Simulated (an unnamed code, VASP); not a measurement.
## One calculation of Lu3F2, two programs

```xyz
10
Lattice="6.1206 0.0000 0.0000 0.0000 6.1206 0.0000 0.0000 0.0000 6.1206" Properties=species:S:1:pos:R:3 pbc="T T T"
Lu    0.0000    3.0603    3.0603
Lu    0.0000    3.0603    0.0000
Lu    3.0603    0.0000    3.0603
Lu    0.0000    0.0000    3.0603
Lu    3.0603    0.0000    0.0000
Lu    3.0603    3.0603    0.0000
F     1.5301    1.5301    1.5301
F     1.5301    4.5904    4.5904
F     4.5904    4.5904    1.5301
F     4.5904    1.5301    4.5904
```

Change from the starting cell: species swapped into the Zn3P2 type (Pn-3m, No. 224).

Alike in both runs: functional PBE; k mesh 4 × 4 × 4; occupations gaussian, width 0.1 eV; no spin polarisation.

The unnamed code relaxed the structure, and its values are those at the end. VASP's run is a single point on that final structure, the one shown.

|  | VASP | unnamed code |
| --- | --- | --- |
| version | VASP 6.6.1 | unnamed code |
| potentials or method | VASP PAW PBE potentials, release 64 (Lu, F) | scalar-relativistic, plane waves, PAW |
| plane-wave cutoff (eV) | 520 | 420 |
| valence electrons in the cell | 178 | 178 |

|  | VASP | unnamed code | unnamed code less VASP |
| --- | --- | --- | --- |
| gap on the k mesh at the Fermi level (eV) | none | none | - |
| pressure (GPa) | 0.2 | 0.1 | -0.12 |

A gap of «none» marks a metal or a gap that the smearing closes.

Neither program's run includes spin-orbit coupling.

Cost of the runs:

- unnamed code: 282 s of wall time on 1 thread of an Intel Xeon at 2.5 GHz (Skylake/Cascade Lake), started by `dft run input.yaml --threads 1 --pin off --max-ram 2560MiB --backend cpu --events-out ev --progress --plain --runs-dir out`.

Each time is that of a single run on a host shared with other jobs, which can slow it. The unnamed code's time covers its whole relaxation, of 6 steps. The unnamed code was a development build.
